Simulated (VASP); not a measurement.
Si23H4O48 (a cell with a defect), 75 atoms in the cell. The cell holds a defect, 75 atoms: a = 9.832 Å, b = 9.832 Å, c = 10.818 Å, α = 90.00°, β = 90.00°, γ = 120.00°. 

* Program: VASP 6.6.1
* Task: single point
* Functional: r2SCAN
* Potentials or basis: VASP PAW PBE potentials, release 64 (Si, O, H)
* Cutoff: 520 eV
* k mesh: 1 × 1 × 1
* Occupations: gaussian, width 0.02 eV
* Spin: no spin polarisation
* Dipole correction: no
* Further INCAR settings: LREAL = Auto; ALGO = Normal; EDIFF = 1e-07; NBANDS = 235

Potentials or basis: VASP PAW PBE potentials, release 64 (Si, O, H).

Run with:

```bash
$ cat potpaw_PBE.64/Si/POTCAR potpaw_PBE.64/O/POTCAR potpaw_PBE.64/H/POTCAR > POTCAR
$ cp INCAR.step1 INCAR
$ mpirun -np 1 vasp_gam > vasp.out
$ cp INCAR.step2 INCAR
$ mpirun -np 1 vasp_gam > vasp.out
```

Hardware: 1 thread of Intel(R) Xeon(R) Platinum 8259CL CPU @ 2.50GHz (Skylake/Cascade Lake), with other jobs on the host.

**Question.** Estimate the wall time of this run.

**Answer.** Run time: 26 min on 1 thread of Intel(R) Xeon(R) Platinum 8259CL CPU @ 2.50GHz (Skylake/Cascade Lake), with other jobs on the host, peak memory 1.1 GiB. Counts: k points 1.
